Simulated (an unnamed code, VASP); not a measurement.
# Hg4S3O: VASP beside the unnamed code

```
CELL_PARAMETERS angstrom
5.62836 0.00000 0.00000
0.00000 5.62836 0.00000
0.00000 0.00000 5.62836
ATOMIC_POSITIONS crystal
O 0.00000 0.00000 0.00000
Hg 0.76888 0.76888 0.76888
Hg 0.23112 0.23112 0.76888
Hg 0.23112 0.76888 0.23112
Hg 0.76888 0.23112 0.23112
S 0.50000 0.50000 0.00000
S 0.50000 0.00000 0.50000
S 0.00000 0.50000 0.50000
```

Alike in both runs: task single point; functional r2SCAN; k mesh 4 × 4 × 4; occupations fermi-dirac, width 0.02 eV; no spin polarisation.

|  | VASP | unnamed code |
| --- | --- | --- |
| version | VASP 6.6.1 | unnamed code |
| potentials or method | VASP PAW PBE potentials, release 64 (O, Hg, S) | plane waves, PAW |
| plane-wave cutoff (eV) | 520 | 500 |
| valence electrons in the cell | 72 | 104 |

The unnamed code gave:

| Item | Value |
| --- | --- |
| pressure (GPa) | 4.7 |
| rms of the force components (eV/Å) | 0.004 |

Task: Estimate VASP's values.

Result: Pressure (GPa): 5.3; rms of the force components (eV/Å): 0.027.

VASP's potentials were made for PBE, not for r2SCAN. VASP's potentials hold 72 valence electrons a cell and the unnamed code's 104, so a difference there can come from the potentials and not from the codes.

Neither program's run includes spin-orbit coupling.

Time and hardware:

|  | VASP | unnamed code |
| --- | --- | --- |
| wall time | not given | 9.5 s |
| run on | 1 core | 2 threads |
| processor | AMD EPYC 9R45 (Zen 5) | Arm Neoverse V2 |
| launch command | `mpirun -np 1 vasp_std > vasp.out` | `dft run input.yaml --threads 2 --pin off --max-ram 3686MiB --backend cpu --events-out ev --progress --plain --runs-dir out` |

Each run was timed once on a shared host, so it is rough. A time includes anything else that the run computed. The unnamed code was a development build. These times show the scale of the cost.
